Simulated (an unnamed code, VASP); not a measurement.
Os in VASP and in the unnamed code

```xyz
2
Lattice="2.7381 0.0000 0.0000 0.0000 2.7381 0.0000 0.0000 0.0000 3.8253" Properties=species:S:1:pos:R:3 pbc="T T T"
Os    0.0000    1.3690    0.9564
Os    1.3690    0.0000    2.8689
```

Alike in both runs: functional PBE; k mesh 6 × 6 × 6; occupations gaussian, width 0.1 eV; no spin polarisation.

The unnamed code relaxed the structure, and its values are those at the end. VASP's run is a single point on that final structure, the one shown.

|  | VASP | unnamed code |
| --- | --- | --- |
| version | VASP 6.6.1 | unnamed code |
| potentials or method | VASP PAW PBE potentials, release 64 (Os) | scalar-relativistic, plane waves, PAW |
| plane-wave cutoff (eV) | 520 | 420 |
| valence electrons in the cell | 16 | 32 |

|  | VASP | unnamed code | unnamed code less VASP |
| --- | --- | --- | --- |
| gap on the k mesh at the Fermi level (eV) | none | none | - |
| pressure (GPa) | -0.1 | 0.0 | +0.14 |

A gap of «none» marks a metal or a gap that the smearing closes. With one functional, cell and mesh, what is left measures potentials, basis and numerics. VASP's potentials hold 16 valence electrons a cell and the unnamed code's 32, so a difference there can come from the potentials and not from the codes.

The k mesh is coarse, so the values compare programs but aren't converged. Spin-orbit coupling is off throughout.
